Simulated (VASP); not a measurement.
# SiSeS in VASP: notebook

The runs below take SiSeS through single point, with PBE+D3(BJ).

Program: VASP 6.6.1. These are calculated values, not measurements. Logs are shortened: lines on timing, memory, paths and dates and some standing lists are left out, and cuts for length are marked.

### 1 The cell of the first run

The cell holds a slab with vacuum, 6 atoms: a = 3.375 Å, b = 3.375 Å, c = 23.021 Å, α = 90.00°, β = 90.00°, γ = 120.00°.

### 2 Single point, PBE+D3(BJ) (layers slid over each other)

INCAR

```
ALGO     = Normal         # electronic algorithm
DIPOL    = 0.5 0.5 0.418
EDIFF    = 1E-6           # SCF threshold, eV
ENCUT    = 400            # plane-wave cutoff, eV
GGA      = PE             # functional
GGA_COMPAT= False        
IDIPOL   = 3            
ISIF     = 2              # what is computed and relaxed
ISMEAR   = 0              # smearing method
IVDW     = 12             # dispersion correction
LASPH    = True           # aspherical terms in the spheres
LCHARG   = False          # write CHGCAR
LDIPOL   = True         
LREAL    = False          # projectors in reciprocal space
LWAVE    = False          # write WAVECAR
NBANDS   = 25             # bands
NELM     = 120            # most SCF steps
NELMDL   = -8           
PREC     = Accurate       # precision mode
SIGMA    = 0.05           # smearing width, eV
```

KPOINTS

```
k-points
0
Gamma
  9 9 1
```

POSCAR

```
SiSeS
1.0
    3.3749372877      0.0000000000      0.0000000000
   -1.6874686438      2.9227814273      0.0000000000
    0.0000000000      0.0000000000     23.0208509056
Si S Se
2 2 2
Direct
    0.0000000000      0.0000000000      0.2587628958
    0.4444444444     -0.4444444444      0.5779069121
    0.3333333333      0.6666666667      0.3153847563
    0.7777777778      0.2222222222      0.5212850516
    0.6666666667      0.3333333333      0.1954749639
    1.1111111111     -0.1111111111      0.6411948440
```

Potentials or basis: VASP PAW PBE potentials, release 64 (Si, S, Se).

Launch:

```bash
cat potpaw_PBE.64/Si/POTCAR potpaw_PBE.64/S/POTCAR potpaw_PBE.64/Se/POTCAR > POTCAR
mpirun -np 1 vasp_std > vasp.out
```

OUTCAR:

```text
EDIFF = 1E-6
   ENCUT = 400
   GGA = PE
   ISIF = 2
   ISMEAR = 0
   IVDW = 12
   LASPH = True
   LREAL = False
   NELM = 120
   NELMDL = -8
   PREC = Accurate
 IVDW          = 12

 ion  position               nearest neighbor table
   1  0.000  0.000  0.259-   3 2.34   3 2.34   3 2.34   5 2.43   5 2.43   5 2.43
   2  0.444  0.556  0.578-   4 2.34   4 2.34   4 2.34   6 2.43   6 2.43   6 2.43
   3  0.333  0.667  0.315-   1 2.34   1 2.34   1 2.34
   4  0.778  0.222  0.521-   2 2.34   2 2.34   2 2.34
   5  0.667  0.333  0.195-   1 2.43   1 2.43   1 2.43
   6  0.111  0.889  0.641-   2 2.43   2 2.43   2 2.43

  LATTYP: Found a hexagonal cell.
 ALAT       =     3.3749372877
 C/A-ratio  =     6.8211196070

  Lattice vectors:

 A1 = (   3.3749372877,   0.0000000000,   0.0000000000)
 A2 = (  -1.6874686438,   2.9227814273,   0.0000000000)
 A3 = (   0.0000000000,   0.0000000000,  23.0208509056)

Analysis of symmetry for initial positions (statically):
=====================================================================
 Subroutine PRICEL returns:
 Original cell was already a primitive cell.

 Routine SETGRP: Setting up the symmetry group for a
 hexagonal supercell.

 Subroutine GETGRP returns: Found  2 space group operations
 (whereof  2 operations were pure point group operations)
 out of a pool of 24 trial point group operations.

The static configuration has the point symmetry C_1h.

Analysis of symmetry for dynamics (positions and initial velocities):
=====================================================================
 Subroutine PRICEL returns:
 Original cell was already a primitive cell.

 Routine SETGRP: Setting up the symmetry group for a
 hexagonal supercell.

 Subroutine GETGRP returns: Found  2 space group operations
 (whereof  2 operations were pure point group operations)
 out of a pool of 24 trial point group operations.

The dynamic configuration has the point symmetry C_1h.

 Subroutine INISYM returns: Found  2 space group operations
 (whereof  2 operations are pure point group operations),
 and found     1 'primitive' translations

----------------------------------------------------------------------------------------

                                     Primitive cell

  volume of cell :     227.0824

  direct lattice vectors                    reciprocal lattice vectors
     3.374937288  0.000000000  0.000000000     0.296301802  0.171069925  0.000000000
    -1.687468644  2.922781427  0.000000000     0.000000000  0.342139850  0.000000000
     0.000000000  0.000000000 23.020850906     0.000000000  0.000000000  0.043438881

  length of vectors
     3.374937288  3.374937288 23.020850906     0.342139850  0.342139850  0.043438881

  position of ions in fractional coordinates (direct lattice)
     0.000000000  0.000000000  0.258762896
     0.444444444  0.555555556  0.577906912
     0.333333333  0.666666667  0.315384756
     0.777777778  0.222222222  0.521285052
     0.666666667  0.333333333  0.195474964
     0.111111111  0.888888889  0.641194844

  ion indices of the primitive-cell ions
   primitive index   ion index
                 1           1
                 2           2
                 3           3
                 4           4
                 5           5
                 6           6

----------------------------------------------------------------------------------------

 KPOINTS: k-points

Automatic generation of k-mesh.
 Grid dimensions read from file:
 generate k-points for:    9    9    1

 Generating k-lattice:

  Cartesian coordinates                     Fractional coordinates (reciprocal lattice)
     0.032922422  0.019007769  0.000000000     0.111111111  0.000000000  0.000000000
     0.000000000  0.038015539  0.000000000     0.000000000  0.111111111  0.000000000
     0.000000000  0.000000000  0.043438881     0.000000000  0.000000000  1.000000000

  Length of vectors
     0.038015539  0.038015539  0.043438881

  Shift w.r.t. Gamma in fractional coordinates (k-lattice)
     0.000000000  0.000000000  0.000000000

 Subroutine IBZKPT returns following result:
 ===========================================

 Found     25 irreducible k-points:

 Following reciprocal coordinates:
            Coordinates               Weight
  0.000000  0.000000  0.000000      1.000000
  0.111111  0.000000  0.000000      4.000000
 -0.111111  0.111111  0.000000      2.000000
  0.222222 -0.000000  0.000000      4.000000
 -0.222222  0.222222  0.000000      2.000000
  0.333333 -0.000000  0.000000      4.000000
[... 16 lines left out ...]
 -0.222222 -0.444444  0.000000      4.000000
  0.444444  0.333333  0.000000      4.000000
   k-points           NKPTS =     25   k-points in BZ     NKDIM =     25   number of bands    NBANDS=     25
   number of dos      NEDOS =    301   number of ions     NIONS =      6
   total plane-waves  NPLWV =  86400
   dimension x,y,z NGX =    24 NGY =   24 NGZ =  150
   dimension x,y,z NGXF=    48 NGYF=   48 NGZF=  300
   ions per type =               2   2   2
   NGX,Y,Z   is equivalent  to a cutoff of  11.82, 11.82, 10.83 a.u.
   NGXF,Y,Z  is equivalent  to a cutoff of  23.64, 23.64, 21.66 a.u.
 SYSTEM =  unknown system
   PREC   = accura    normal or accurate (medium, high low for compatibility)
   ISTART =      0    job   : 0-new  1-cont  2-samecut
   ICHARG =      2    charge: 1-file 2-atom 10-const
   ISPIN  =      1    spin polarized calculation?
   LNONCOLLINEAR =      F non collinear calculations
   LSORBIT =      F    spin-orbit coupling
   LASPH  =      T    aspherical Exc in radial PAW
   ENCUT  =  400.0 eV  29.40 Ry    5.42 a.u.   5.50  5.50 37.54*2*pi/ulx,y,z
   NELM   =    120;   NELMIN=  2; NELMDL= -8     # of ELM steps
   EDIFF  = 0.1E-05   stopping-criterion for ELM
   LREAL  =      F    real-space projection
   EDIFFG = 0.1E-04   stopping-criterion for IOM
   NSW    =      0    number of steps for IOM
   IBRION =     -1    ionic relax: 0-MD 1-quasi-New 2-CG
   NFREE  =      0    steps in history (QN), initial steepest desc. (CG)
   ISIF   =      2    stress and relaxation
   ISYM   =      2    0-nonsym 1-usesym 2-fastsym
   POTIM  = 0.5000    time-step for ionic-motion
   TEBEG  =    0.0;   TEEND  =   0.0 temperature during run
   PSTRESS=    0.0 pullay stress
   NELECT =      32.0000    total number of electrons
   NUPDOWN=      -1.0000    fix difference up-down
   EMIN   =  10.00;   EMAX   =-10.00  energy-range for DOS
   EFERMI =   0.00;   METHOD = LEGACY
   ISMEAR =     0;   SIGMA  =   0.05  broadening in eV -4-tet -1-fermi 0-gaus
   EFERMI_NEDOS =   21; number of points for ismear=-14 and -15
   IALGO  =     38    algorithm
   IMIX   =      4    mixing-type and parameters
     AMIX     =   0.40;   BMIX     =  1.00
     AMIX_MAG =   1.60;   BMIX_MAG =  1.00
  volume/ion in A,a.u.               =      37.85       255.40
  Fermi-wavevector in a.u.,A,eV,Ry     =   0.851916  1.609889  9.874587  0.725762
  Thomas-Fermi vector in A             =   1.968124
   LORBIT       =      0    0 simple, 1 ext, 2 COOP (PROOUT), +10 PAW based schemes
   GGA     = PE    functional components
   LHFCALC =     F    Hartree Fock is set to
   AEXX    =    0.0000 exact exchange contribution
   IVDW    =    12    specifies the selected vdW correction
   LEPSILON=     F    determine dielectric tensor
   LRPA    =     F    only Hartree local field effects (RPA)
 non-spin polarized calculation
 Gauss-broadening in eV      SIGMA  =   0.05
  energy-cutoff  :      400.00
  volume of cell :      227.08
 maximum number of plane-waves:      4215
 NGX is ok and might be reduce to    24
   NGX = 11   NGY = 11   NGZ = 75

 dipolmoment           0.000000      0.000000     -0.000048 electrons x Angstroem

 number of electron      31.9999999 magnetization

 dipolmoment           0.000000      0.000000      0.000007 electrons x Angstroem

 Free energy of the ion-electron system (eV)
  ---------------------------------------------------
  ext. energy  EPLUGINS =         0.00000000
  ---------------------------------------------------
  free energy    TOTEN  =       -28.55287396 eV

  energy without entropy =      -28.55287396  energy(sigma->0) =      -28.55287396

 E-fermi :   0.1465     XC(G=0):  -5.6592

 val. band max:       -0.0918339264   @ k =  -0.1111   0.1111   0.0000
 cond. band min:       0.6155930483   @ k =  -0.4444   0.4444   0.0000
 fundamental gap:      0.7074269748
 Fermi energy:         0.1465218354

 k-point     1 :       0.0000    0.0000    0.0000
  band No.  band energies     occupation
      1     -15.5528      2.00000
      2     -15.5511      2.00000
      3     -13.2624      2.00000
      4     -13.2568      2.00000
      5      -6.1801      2.00000
      6      -6.1290      2.00000
[... 17 lines left out ...]
     24       4.4617      0.00000
     25       4.9319      0.00000

 k-point     2 :       0.1111    0.0000    0.0000
  band No.  band energies     occupation
      1     -15.3784      2.00000
      2     -15.3767      2.00000
      3     -13.1403      2.00000
      4     -13.1349      2.00000
      5      -6.1106      2.00000
      6      -6.0646      2.00000
[... 17 lines left out ...]
     24       4.9334      0.00000
     25       5.3758      0.00000

 k-point     3 :      -0.1111    0.1111    0.0000
  band No.  band energies     occupation
      1     -15.3784      2.00000
      2     -15.3766      2.00000
      3     -13.1403      2.00000
      4     -13.1349      2.00000
      5      -6.1108      2.00000
      6      -6.0643      2.00000
[... 552 lines left out ...]
 k-point    23 :      -0.2222   -0.4444    0.0000
  band No.  band energies     occupation
      1     -12.8700      2.00000
      2     -12.8687      2.00000
      3     -12.2226      2.00000
      4     -12.2217      2.00000
      5      -8.2739      2.00000
      6      -8.2737      2.00000
[... 17 lines left out ...]
     24       6.4185      0.00000
     25       6.9567      0.00000

 k-point    24 :       0.4444    0.3333    0.0000
  band No.  band energies     occupation
      1     -12.8703      2.00000
      2     -12.8684      2.00000
      3     -12.2229      2.00000
      4     -12.2214      2.00000
      5      -8.2742      2.00000
      6      -8.2735      2.00000
[... 17 lines left out ...]
     24       6.4254      0.00000
     25       7.0094      0.00000

 [... further k-points ...]

------------------------ aborting loop because EDIFF is reached ----------------------------------------

 vacuum level on the upper side and lower side of the slab       (xc-potential included)        -0.154        -0.150

 Edisp (eV)   -1.67242

 E8    (eV) :    -0.6895

  FORCE on cell =-STRESS in cart. coord.  units (eV):
  Direction    XX          YY          ZZ          XY          YZ          ZX
  --------------------------------------------------------------------------------------
  -------------------------------------------------------------------------------------
  Total      -0.11140    -0.11118    -0.35337     0.00019     0.00015    -0.00026
  in kB      -0.78601    -0.78442    -2.49317     0.00137     0.00107    -0.00184
  external pressure =       -1.35 kB  Pullay stress =        0.00 kB

 VOLUME and BASIS-vectors are now :
 -----------------------------------------------------------------------------
  energy-cutoff  :      400.00
  volume of cell :      227.08
      direct lattice vectors                 reciprocal lattice vectors
     3.374937288  0.000000000  0.000000000     0.296301802  0.171069925  0.000000000
    -1.687468644  2.922781427  0.000000000     0.000000000  0.342139850  0.000000000
     0.000000000  0.000000000 23.020850906     0.000000000  0.000000000  0.043438881

 POSITION                                       TOTAL-FORCE (eV/Angst)
 -----------------------------------------------------------------------------------
      0.00000      0.00000      5.95694        -0.000120      0.000069      0.047211
      0.56249      1.62377     13.30391        -0.000051      0.000029     -0.047213
     -0.00000      1.94852      7.26043         0.000307     -0.000177      0.022632
      2.24996      0.64951     12.00043         0.000141     -0.000081     -0.022684
      1.68747      0.97426      4.50000        -0.000121      0.000070     -0.015685
     -1.12498      2.59803     14.76085        -0.000156      0.000090      0.015739
 -----------------------------------------------------------------------------------
    total drift:                               -0.000023      0.000013     -0.000165

  FREE ENERGIE OF THE ION-ELECTRON SYSTEM (eV)
  ---------------------------------------------------
  free  energy   TOTEN  =       -30.2252890078 eV

  energy  without entropy=      -30.2252890078  energy(sigma->0) =      -30.22528901

 vacuum level on the upper side and lower side of the slab         5.366         5.375
```

Wall time 2.6 min (1 thread of AMD EPYC 7R13 (Zen 3), shared host); peak memory 0.3 GiB.

What came out:

| Item | Value |
| --- | --- |
| Free energy | -30.2253 eV |
| Largest force | 0.047 eV/Å |
| Band gap on the k mesh | 0.71 eV (least direct gap 1.46 eV) |
| Dispersion energy per atom | -0.279 eV |

Forces on the atoms (eV/Å):
```
Si   0.000  0.000  0.047
Si   0.000  0.000 -0.047
S    0.000  0.000  0.023
S    0.000  0.000 -0.023
Se   0.000  0.000 -0.016
Se   0.000  0.000  0.016
```

Caveat: the cell differs from its parent crystal (layers slid over each other); semilocal functionals underestimate gaps, and a narrow one can read as zero.

### 3 Single point, PBE+D3(BJ) (layers slid over each other)

INCAR

```
SYSTEM = SiSeS
PREC = Accurate
ENCUT = 400
EDIFF = 1E-6
ISMEAR = 0
SIGMA = 0.05
LREAL = .FALSE.
LASPH = .TRUE.
NELM = 120
ALGO = Normal
ISIF = 2
LWAVE = .FALSE.
LCHARG = .FALSE.
LDIPOL = .TRUE.
IDIPOL = 3
DIPOL = 0.5 0.5 0.385
GGA = PE
IVDW = 12
NBANDS = 25
GGA_COMPAT = .FALSE.
NELMDL = -8
```

KPOINTS

```
regular mesh
0
G
  9 9 1
  0 0 0
```

POSCAR

```
SiSeS
1.0
    3.3749372877      0.0000000000      0.0000000000
   -1.6874686438      2.9227814273      0.0000000000
    0.0000000000      0.0000000000     23.0208509056
Si S Se
2 2 2
Direct
    0.0000000000      0.0000000000      0.2587628958
    0.8888888889     -0.8888888889      0.5114454244
    0.3333333333      0.6666666667      0.3153847563
    1.2222222222     -0.2222222222      0.4548235639
    0.6666666667      0.3333333333      0.1954749639
    1.5555555556     -0.5555555556      0.5747333563
```

Potentials or basis: VASP PAW PBE potentials, release 64 (Si, S, Se).

Launch:

```bash
cat potpaw_PBE.64/Si/POTCAR potpaw_PBE.64/S/POTCAR potpaw_PBE.64/Se/POTCAR > POTCAR
mpirun -np 1 vasp_std > vasp.out
```

It took 3 min on 1 thread of AMD EPYC 7R13 (Zen 3), shared host; peak memory 0.3 GiB.

Results (log left out):

```
Free energy                : -30.2488 eV
Largest force              : 0.260 eV/Å
Band gap on the k mesh     : 0.57 eV (least direct gap 1.33 eV)
Dispersion energy per atom : -0.304 eV
```

Forces on the atoms (eV/Å):
```
Si  -0.015  0.009  0.014
Si   0.021 -0.012 -0.015
S    0.099 -0.057 -0.228
S   -0.111  0.064  0.226
Se   0.009 -0.005 -0.019
Se  -0.003  0.002  0.022
```

Levels at points of the mesh, in eV from the valence-band top:
```
           k point  band 12  band 13  band 14  band 15  band 16  band 17  band 18  band 19  band 20  band 21
(0.00, 0.00, 0.00)    -1.07    -0.04    -0.04    -0.04    -0.03     2.64     2.93     3.92     3.98     4.49
```

Caveat: the cell differs from its parent crystal (layers slid over each other); semilocal functionals underestimate gaps, and a narrow one can read as zero.

### 4 Single point, PBE+D3(BJ) (layers slid over each other)

INCAR

```
ALGO = Normal ; DIPOL = 0.5 0.5 0.397
EDIFF = 1E-6 ; ENCUT = 400
GGA = PE ; GGA_COMPAT = False
IDIPOL = 3 ; ISIF = 2
ISMEAR = 0 ; IVDW = 12
LASPH = True ; LCHARG = False
LDIPOL = True ; LREAL = False
LWAVE = False ; NBANDS = 25
NELM = 120 ; NELMDL = -8
PREC = Accurate ; SIGMA = 0.05
```

KPOINTS

```
k-points
0
Gamma
  9 9 1
```

POSCAR

```
SiSeS
1.0
    3.3749372877      0.0000000000      0.0000000000
   -1.6874686438      2.9227814273      0.0000000000
    0.0000000000      0.0000000000     23.0208509056
Si S Se
2 2 2
Direct
    0.0000000000      0.0000000000      0.2587628958
    0.8888888889     -0.8888888889      0.5344680312
    0.3333333333      0.6666666667      0.3153847563
    1.2222222222     -0.2222222222      0.4778461708
    0.6666666667      0.3333333333      0.1954749639
    1.5555555556     -0.5555555556      0.5977559631
```

Launch:

```bash
cat potpaw_PBE.64/Si/POTCAR potpaw_PBE.64/S/POTCAR potpaw_PBE.64/Se/POTCAR > POTCAR
mpirun -np 1 vasp_std > vasp.out
```

It took 2.9 min on 1 thread of AMD EPYC 7R13 (Zen 3), shared host; peak memory 0.3 GiB.

Results (log left out):

```yaml
Free_energy: -30.2830 eV
Largest_force: 0.048 eV/Å
Band_gap_on_the_k_mesh: 0.65 eV (least direct gap 1.41 eV)
Dispersion_energy_per_atom: -0.292 eV
```

Forces in eV/Å, atoms in the order of the input:
```
Si  -0.003  0.002  0.048
Si   0.005 -0.003 -0.048
S    0.018 -0.010 -0.002
S   -0.020  0.012  0.001
Se   0.002 -0.001 -0.014
Se  -0.001  0.000  0.014
```

Levels at points of the mesh, in eV from the valence-band top:
```
           k point  band 13  band 14  band 15  band 16  band 17  band 18  band 19  band 20
(0.00, 0.00, 0.00)    -0.03    -0.03    -0.03    -0.03     2.66     2.88     3.94     3.98
```

Caveat: the cell differs from its parent crystal (layers slid over each other); semilocal functionals underestimate gaps, and a narrow one can read as zero.

### 5 Single point, PBE+D3(BJ) (layers slid over each other)

INCAR

```
PREC = Accurate
ENCUT = 400
EDIFF = 1E-6
ISMEAR = 0
SIGMA = 0.05
LREAL = F
LASPH = T
NELM = 120
ALGO = Normal
ISIF = 2
LWAVE = F
LCHARG = T
LDIPOL = T
IDIPOL = 3
DIPOL = 0.5 0.5 0.418
GGA = PE
IVDW = 12
LELF = T
LVHAR = T
LVACPOTAV = T
NBANDS = 25
GGA_COMPAT = F
NELMDL = -8
```

KPOINTS

```
Automatic mesh
0
Gamma
  9 9 1
```

POSCAR

```
SiSeS
1.0
    3.3749372877      0.0000000000      0.0000000000
   -1.6874686438      2.9227814273      0.0000000000
    0.0000000000      0.0000000000     23.0208509056
Si S Se
2 2 2
Direct
    0.0000000000      0.0000000000      0.2587628958
    0.8888888889     -0.8888888889      0.5779069121
    0.3333333333      0.6666666667      0.3153847563
    1.2222222222     -0.2222222222      0.5212850516
    0.6666666667      0.3333333333      0.1954749639
    1.5555555556     -0.5555555556      0.6411948440
```

Launch:

```bash
cat potpaw_PBE.64/Si/POTCAR potpaw_PBE.64/S/POTCAR potpaw_PBE.64/Se/POTCAR > POTCAR
mpirun -np 1 vasp_std > vasp.out
```

Wall time 4 min (1 thread of AMD EPYC 7R13 (Zen 3), shared host); peak memory 0.3 GiB.

Results (log left out):

```yaml
Free_energy: -30.2250 eV
Largest_force: 0.047 eV/Å
Band_gap_on_the_k_mesh: 0.71 eV (least direct gap 1.46 eV)
Dispersion_energy_per_atom: -0.279 eV
```

Forces on the atoms (eV/Å):
```
Si   0.000  0.000  0.047
Si   0.000  0.000 -0.046
S    0.000  0.000  0.022
S    0.000  0.000 -0.022
Se   0.000  0.000 -0.016
Se   0.000  0.000  0.016
```

Levels at points of the mesh, in eV from the valence-band top:
| k point | band 14 | band 15 | band 16 | band 17 | band 18 | band 19 |
| --- | --- | --- | --- | --- | --- | --- |
| (0.00, 0.00, 0.00) | -0.03 | -0.03 | -0.03 | 2.69 | 2.82 | 3.95 |

Caveat: the cell differs from its parent crystal (layers slid over each other); semilocal functionals underestimate gaps, and a narrow one can read as zero.

### 6 The runs side by side

```csv
cell,gap on the mesh (eV),largest force (eV/Å)
"as given, atomic positions A",0.71,0.05
"as given, atomic positions B",0.57,0.26
"as given, atomic positions C",0.65,0.05
"as given, atomic positions D",0.71,0.05
```

Alike in all rows: task single point; level PBE+D3(BJ); potentials or basis VASP PAW PBE potentials, release 64 (Si, S, Se); no spin polarisation; k mesh 9 × 9 × 1; cutoff (eV) 400; smearing gaussian 0.05 eV.

Caveats: semilocal functionals underestimate gaps, and a narrow one can read as zero.

Total energies depend on the potentials used, so only differences within one code and one set of settings carry meaning.
